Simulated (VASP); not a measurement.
# Si3GeO8 (C2/m) in VASP: a series of runs

The runs below take Si3GeO8 through single point, with PBE.

Program: VASP 6.6.1. These are calculated values, not measurements. Logs are shortened: lines on timing, memory, paths and dates and some standing lists are left out, and cuts for length are marked.

**1. The cell of the first run**

It takes space group C2/m (No. 12, monoclinic). Conventional cell: a = 8.427 Å, b = 5.494 Å, c = 4.214 Å, α = 90.00°, β = 90.00°, γ = 90.00°. Si (site symmetry -1) has 6 O at 1.80 to 1.82 Å within 2.4 Å. Si (site symmetry 2/m) has 6 O at 1.80 to 1.82 Å within 2.4 Å. Within 2.4 Å of Ge (site symmetry 2/m) lie 6 O at 1.80 to 1.82 Å. Within 2.4 Å of O (site symmetry m) lie 2 Si at 1.80 Å and 1 Ge at 1.82 Å and 1 O at 2.31 Å. O (site symmetry m) has 3 Si at 1.80 to 1.82 Å and 1 O at 2.31 Å within 2.4 Å. Within 2.4 Å of O (site symmetry 1) lie 2 Si at 1.80 to 1.82 Å and 1 Ge at 1.80 Å and 1 O at 2.31 Å.

**2. Single point, PBE**

Contents of INCAR:

```
SYSTEM = Si3GeO8
PREC = Accurate ; ENCUT = 600
EDIFF = 1E-6 ; ISMEAR = 0
SIGMA = 0.1 ; LREAL = .FALSE.
LASPH = .TRUE. ; NELM = 120
ALGO = Normal ; ISIF = 2
LWAVE = .FALSE. ; LCHARG = .TRUE.
GGA = PE ; LELF = .TRUE.
LVHAR = .TRUE. ; NBANDS = 49
GGA_COMPAT = .FALSE.
```

Contents of KPOINTS:

```
Automatic mesh
0
G
  4 4 4
  0 0 0
```

Contents of POSCAR:

```
Si3GeO8
1.0
    4.2136658700      0.0000000000      0.0000000000
    0.0000000000      4.2136658700      2.7469412100
    0.0000000000     -4.2136658700      2.7469412100
Si Ge O
3 1 8
Direct
    0.5000000000      0.0000000000      0.5000000000
    0.5000000000      0.5000000000      0.0000000000
    0.0000000000      0.0000000000      0.0000000000
    0.0000000000      0.5000000000      0.5000000000
    0.6942292300      0.3471146200      0.6528853900
    0.6942292300      0.8471146200      0.1528853800
    0.8057707700      0.3471146200      0.1528853800
    0.8057707700      0.8471146200      0.6528853900
    0.3057707700      0.1528853900      0.8471146200
    0.3057707700      0.6528853900      0.3471146100
    0.1942292300      0.1528853800      0.3471146200
    0.1942292300      0.6528853900      0.8471146200
```

Potentials or basis: VASP PAW PBE potentials, release 64 (Si, Ge_d, O).

The run is started by

```sh
cat potpaw_PBE.64/Si/POTCAR potpaw_PBE.64/Ge_d/POTCAR potpaw_PBE.64/O/POTCAR > POTCAR
mpirun -np 1 vasp_std > vasp.out
```

OUTCAR:

```text
SYSTEM = Si3GeO8
   PREC = Accurate
   ENCUT = 600
   EDIFF = 1E-6
   ISMEAR = 0
   LREAL = .FALSE.
   LASPH = .TRUE.
   NELM = 120
   ISIF = 2
   GGA = PE

 ion  position               nearest neighbor table
   1  0.500  0.000  0.500-  10 1.80   6 1.80   9 1.80   5 1.80  11 1.82   8 1.82   2 2.75   2 2.75

   2  0.500  0.500  0.000-   5 1.80   9 1.80  10 1.80   6 1.80   7 1.82  12 1.82   1 2.75   1 2.75

   3  0.000  0.000  0.000-   8 1.80  12 1.80  11 1.80   7 1.80   6 1.82   9 1.82   4 2.75   4 2.75

   4  0.000  0.500  0.500-   7 1.80  11 1.80   8 1.80  12 1.80   5 1.82  10 1.82   3 2.75   3 2.75

   5  0.694  0.347  0.653-   2 1.80   1 1.80   4 1.82
   6  0.694  0.847  0.153-   1 1.80   2 1.80   3 1.82
   7  0.806  0.347  0.153-   3 1.80   4 1.80   2 1.82
   8  0.806  0.847  0.653-   3 1.80   4 1.80   1 1.82
   9  0.306  0.153  0.847-   2 1.80   1 1.80   3 1.82
  10  0.306  0.653  0.347-   1 1.80   2 1.80   4 1.82
  11  0.194  0.153  0.347-   3 1.80   4 1.80   1 1.82
  12  0.194  0.653  0.847-   3 1.80   4 1.80   2 1.82

  LATTYP: Found a base centered orthorhombic cell.
 ALAT       =     5.4938824200
 B/A-ratio  =     1.5339483257
 C/A-ratio  =     0.7669741629

  Lattice vectors:

 A1 = (   0.0000000000,   4.2136658700,   2.7469412100)
 A2 = (   0.0000000000,  -4.2136658700,   2.7469412100)
 A3 = (   4.2136658700,   0.0000000000,   0.0000000000)

Analysis of symmetry for initial positions (statically):
=====================================================================
 Subroutine PRICEL returns:
 Original cell was already a primitive cell.

 Routine SETGRP: Setting up the symmetry group for a
 base centered orthorhombic supercell.

 Subroutine GETGRP returns: Found  4 space group operations
 (whereof  4 operations were pure point group operations)
 out of a pool of  8 trial point group operations.

The static configuration has the point symmetry C_2h.

Analysis of symmetry for dynamics (positions and initial velocities):
=====================================================================
 Subroutine PRICEL returns:
 Original cell was already a primitive cell.

 Routine SETGRP: Setting up the symmetry group for a
 base centered orthorhombic supercell.

 Subroutine GETGRP returns: Found  4 space group operations
 (whereof  4 operations were pure point group operations)
 out of a pool of  8 trial point group operations.

The dynamic configuration has the point symmetry C_2h.

 Subroutine INISYM returns: Found  4 space group operations
 (whereof  4 operations are pure point group operations),
 and found     1 'primitive' translations

----------------------------------------------------------------------------------------

                                     Primitive cell

  volume of cell :      97.5438

  direct lattice vectors                    reciprocal lattice vectors
     4.213665870  0.000000000  0.000000000     0.237323041  0.000000000  0.000000000
     0.000000000  4.213665870  2.746941210     0.000000000  0.118661521  0.182020641
     0.000000000 -4.213665870  2.746941210     0.000000000 -0.118661521  0.182020641

  length of vectors
     4.213665870  5.029976747  5.029976747     0.237323041  0.217283387  0.217283387

  position of ions in fractional coordinates (direct lattice)
     0.500000000  0.000000000  0.500000000
     0.500000000  0.500000000  0.000000000
     0.000000000  0.000000000  0.000000000
     0.000000000  0.500000000  0.500000000
     0.694229230  0.347114620  0.652885390
     0.694229230  0.847114620  0.152885380
     0.805770770  0.347114620  0.152885380
     0.805770770  0.847114620  0.652885390
     0.305770770  0.152885390  0.847114620
     0.305770770  0.652885390  0.347114610
     0.194229230  0.152885380  0.347114620
     0.194229230  0.652885390  0.847114620

  ion indices of the primitive-cell ions
   primitive index   ion index
                 1           1
                 2           2
                 3           3
                 4           4
                 5           5
                 6           6
                 7           7
                 8           8
                 9           9
                10          10
                11          11
                12          12

----------------------------------------------------------------------------------------

 KPOINTS: Automatic mesh

Automatic generation of k-mesh.
 Grid dimensions read from file:
 generate k-points for:    4    4    4

 Generating k-lattice:

  Cartesian coordinates                     Fractional coordinates (reciprocal lattice)
     0.059330760  0.000000000  0.000000000     0.250000000  0.000000000  0.000000000
     0.000000000  0.029665380  0.045505160     0.000000000  0.250000000  0.000000000
     0.000000000 -0.029665380  0.045505160     0.000000000  0.000000000  0.250000000

  Length of vectors
     0.059330760  0.054320847  0.054320847

  Shift w.r.t. Gamma in fractional coordinates (k-lattice)
     0.000000000  0.000000000  0.000000000

 Subroutine IBZKPT returns following result:
 ===========================================

 Found     24 irreducible k-points:

 Following reciprocal coordinates:
            Coordinates               Weight
  0.000000  0.000000  0.000000      1.000000
  0.250000  0.000000  0.000000      2.000000
  0.500000  0.000000  0.000000      1.000000
  0.000000  0.250000  0.000000      4.000000
  0.250000  0.250000  0.000000      4.000000
  0.250000 -0.250000  0.000000      4.000000
[... 16 lines left out ...]
  0.250000  0.500000  0.500000      2.000000
  0.500000  0.500000  0.500000      1.000000
   k-points           NKPTS =     24   k-points in BZ     NKDIM =     24   number of bands    NBANDS=     49
   number of dos      NEDOS =    301   number of ions     NIONS =     12
   total plane-waves  NPLWV =  57600
   dimension x,y,z NGX =    36 NGY =   40 NGZ =   40
   dimension x,y,z NGXF=    72 NGYF=   80 NGZF=   80
   ions per type =               3   1   8
   NGX,Y,Z   is equivalent  to a cutoff of  14.20, 13.22, 13.22 a.u.
   NGXF,Y,Z  is equivalent  to a cutoff of  28.41, 26.44, 26.44 a.u.
 SYSTEM =  Si3GeO8
   PREC   = accura    normal or accurate (medium, high low for compatibility)
   ISTART =      0    job   : 0-new  1-cont  2-samecut
   ICHARG =      2    charge: 1-file 2-atom 10-const
   ISPIN  =      1    spin polarized calculation?
   LNONCOLLINEAR =      F non collinear calculations
   LSORBIT =      F    spin-orbit coupling
   LASPH  =      T    aspherical Exc in radial PAW
   ENCUT  =  600.0 eV  44.10 Ry    6.64 a.u.   8.42 10.05 10.05*2*pi/ulx,y,z
   NELM   =    120;   NELMIN=  2; NELMDL= -5     # of ELM steps
   EDIFF  = 0.1E-05   stopping-criterion for ELM
   LREAL  =      F    real-space projection
   EDIFFG = 0.1E-04   stopping-criterion for IOM
   NSW    =      0    number of steps for IOM
   IBRION =     -1    ionic relax: 0-MD 1-quasi-New 2-CG
   NFREE  =      0    steps in history (QN), initial steepest desc. (CG)
   ISIF   =      2    stress and relaxation
   ISYM   =      2    0-nonsym 1-usesym 2-fastsym
   POTIM  = 0.5000    time-step for ionic-motion
   TEBEG  =    0.0;   TEEND  =   0.0 temperature during run
   PSTRESS=    0.0 pullay stress
   NELECT =      74.0000    total number of electrons
   NUPDOWN=      -1.0000    fix difference up-down
   EMIN   =  10.00;   EMAX   =-10.00  energy-range for DOS
   EFERMI =   0.00;   METHOD = LEGACY
   ISMEAR =     0;   SIGMA  =   0.10  broadening in eV -4-tet -1-fermi 0-gaus
   EFERMI_NEDOS =   21; number of points for ismear=-14 and -15
   IALGO  =     38    algorithm
   IMIX   =      4    mixing-type and parameters
     AMIX     =   0.40;   BMIX     =  1.00
     AMIX_MAG =   1.60;   BMIX_MAG =  1.00
  volume/ion in A,a.u.               =       8.13        54.85
  Fermi-wavevector in a.u.,A,eV,Ry     =   1.493089  2.821528 30.331649  2.229313
  Thomas-Fermi vector in A             =   2.605534
   LORBIT       =      0    0 simple, 1 ext, 2 COOP (PROOUT), +10 PAW based schemes
   GGA     = PE    functional components
   LHFCALC =     F    Hartree Fock is set to
   AEXX    =    0.0000 exact exchange contribution
   IVDW    =     0    specifies the selected vdW correction
   LEPSILON=     F    determine dielectric tensor
   LRPA    =     F    only Hartree local field effects (RPA)
 non-spin polarized calculation
 Gauss-broadening in eV      SIGMA  =   0.10
  energy-cutoff  :      600.00
  volume of cell :       97.54
 maximum number of plane-waves:      3282
 NGX is ok and might be reduce to    36
   NGX = 17   NGY = 21   NGZ = 21

 number of electron      74.0000027 magnetization

 Free energy of the ion-electron system (eV)
  ---------------------------------------------------
  ext. energy  EPLUGINS =         0.00000000
  ---------------------------------------------------
  free energy    TOTEN  =       -87.92094661 eV

  energy without entropy =      -87.92094661  energy(sigma->0) =      -87.92094661

 E-fermi :   8.0666     XC(G=0): -12.2717

 val. band max:        7.6188347579   @ k =   0.0000   0.0000   0.0000
 cond. band min:      12.0986508114   @ k =   0.0000   0.0000   0.0000
 fundamental gap:      4.4798160535
 Fermi energy:         8.0666446596

 k-point     1 :       0.0000    0.0000    0.0000
  band No.  band energies     occupation
      1     -16.6255      2.00000
      2     -16.6128      2.00000
      3     -16.2219      2.00000
      4     -16.1745      2.00000
      5     -16.1520      2.00000
      6     -14.5547      2.00000
[... 41 lines left out ...]
     48      19.8616      0.00000
     49      20.1864      0.00000
[... 1194 lines left out ...]
     48      20.5240      0.00000
     49      20.7112      0.00000

------------------------ aborting loop because EDIFF is reached ----------------------------------------

  FORCE on cell =-STRESS in cart. coord.  units (eV):
  Direction    XX          YY          ZZ          XY          YZ          ZX
  --------------------------------------------------------------------------------------
  -------------------------------------------------------------------------------------
  Total        7.7722445      7.7697329      5.4459239      1.0059210      0.0000000      0.0000000
  in kB      127.6607786    127.6195252     89.4504651     16.5224681      0.0000000      0.0000000
  external PRESSURE =     114.9102563 kB  Pullay stress =       0.0000000 kB

 VOLUME and BASIS-vectors are now :
 -----------------------------------------------------------------------------
  energy-cutoff  :      600.00
  volume of cell :       97.54
      direct lattice vectors                 reciprocal lattice vectors
     4.213665870  0.000000000  0.000000000     0.237323041  0.000000000  0.000000000
     0.000000000  4.213665870  2.746941210     0.000000000  0.118661521  0.182020641
     0.000000000 -4.213665870  2.746941210     0.000000000 -0.118661521  0.182020641

 POSITION                                       TOTAL-FORCE (eV/Angst)
 -----------------------------------------------------------------------------------
      2.10683     -2.10683      1.37347         0.000000      0.000000      0.000000
      2.10683      2.10683      1.37347         0.000000      0.000000      0.000000
      0.00000      0.00000      0.00000         0.000000      0.000000      0.000000
      0.00000      0.00000      2.74694         0.000000      0.000000      0.000000
      2.92525     -1.28842      2.74694        -1.770235     -1.714577      0.000000
      2.92525      2.92525      2.74694         0.009849     -0.044572      0.000000
      3.39525      0.81842      1.37347        -1.121816      1.121631     -2.053289
      3.39525      0.81842      4.12041        -1.121816      1.121631      2.053289
      1.28842     -2.92525      2.74694        -0.009849      0.044572      0.000000
      1.28842      1.28842      2.74694         1.770235      1.714577      0.000000
      0.81842     -0.81842      1.37347         1.121816     -1.121631     -2.053289
      0.81842     -0.81842      4.12041         1.121816     -1.121631      2.053289
 -----------------------------------------------------------------------------------
    total drift:                                0.000014     -0.000094     -0.000136

  FREE ENERGIE OF THE ION-ELECTRON SYSTEM (eV)
  ---------------------------------------------------
  free  energy   TOTEN  =       -87.9209466137 eV

  energy  without entropy=      -87.9209466137  energy(sigma->0) =      -87.92094661
```

It took 3.3 min on 1 thread of Oxide Virtual Turin-like, shared host; peak memory 0.24 GiB.

Results:

| Item | Value |
| --- | --- |
| Free energy | -87.9209 eV |
| Pressure | 11.5 GPa |
| Largest force | 2.595 eV/Å |
| Band gap on the k mesh | 4.48 eV |

Forces on the atoms (eV/Å):
```
Si   0.000  0.000  0.000
Si   0.000  0.000  0.000
Si   0.000  0.000  0.000
Ge   0.000  0.000  0.000
O   -1.770 -1.715  0.000
O    0.010 -0.045  0.000
O   -1.122  1.122 -2.053
O   -1.122  1.122  2.053
O   -0.010  0.045  0.000
O    1.770  1.715  0.000
O    1.122 -1.122 -2.053
O    1.122 -1.122  2.053
```

Stress tensor (GPa, compression positive):
```
12.77  1.65  0.00
 1.65 12.76  0.00
 0.00  0.00  8.95
```

Caveat: the cell stands under pressure; forces of over 1 eV/Å act on the atoms, so gaps and moduli don't describe the material at rest.

(Part 1 of 2 ends here.)
